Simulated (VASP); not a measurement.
Write the native input for VASP 6.6.1 that does the following.

| Property | Result |
| --- | --- |
| Task | single point |
| Functional | PBE |
| Potentials or basis | VASP PAW PBE potentials, release 64 (Te, W_sv, O) |
| Cutoff | 600 eV |
| k mesh | 10 × 10 × 10 |
| Occupations | fermi-dirac, width 0.1 eV |
| Spin | no spin polarisation |
| Dipole correction | no |
| Further INCAR settings | ALGO = Normal; EDIFF = 1e-06; NBANDS = 31 |

The structure of TeW2O2 lies in POSCAR:

```
TeW2O2
1.0
    0.0000000000      3.6108070000      0.0000000000
    3.6108070000      0.0000000000      0.0000000000
    1.8054030000      1.8054030000     -5.7233570000
Te W O
1 2 2
Direct
    0.0000000000      0.0000000000      0.0000000000
    0.3440000000      0.3440000000      0.3120000000
    0.6560000000      0.6560000000      0.6880000000
    0.2500000000      0.7500000000      0.5000000000
    0.7500000000      0.2500000000      0.5000000000
```

The input as run:

INCAR

```
SYSTEM = TeW2O2
PREC = Accurate ; ENCUT = 600
EDIFF = 1E-6 ; ISMEAR = -1
SIGMA = 0.1 ; LREAL = .FALSE.
LASPH = .TRUE. ; NELM = 120
ALGO = Normal ; ISIF = 2
LWAVE = .FALSE. ; LCHARG = .FALSE.
GGA = PE ; NBANDS = 31
GGA_COMPAT = .FALSE.
```

KPOINTS

```
regular mesh
0
G
  10 10 10
  0 0 0
```

Potentials or basis: VASP PAW PBE potentials, release 64 (Te, W_sv, O).

Command:

```console
$ cat potpaw_PBE.64/Te/POTCAR potpaw_PBE.64/W_sv/POTCAR potpaw_PBE.64/O/POTCAR > POTCAR
$ mpirun -np 1 vasp_std > vasp.out
```

Results of the run:

| Quantity | Value |
| --- | --- |
| Pressure | -3.1 GPa |
| Largest force | 2.178 eV/Å |
| Band gap on the k mesh | zero (bands 23 and 24 overlap by 0.80 eV) |

Caveat: the cell stands under tension; spin-orbit coupling is left out, which moves the levels of the heavy elements; forces of over 1 eV/Å act on the atoms, so gaps and moduli don't describe the material at rest.

Wall time 5.6 min on 1 thread of Intel(R) Xeon(R) Processor (Emerald Rapids), on a shared host, peak memory 0.39 GiB.
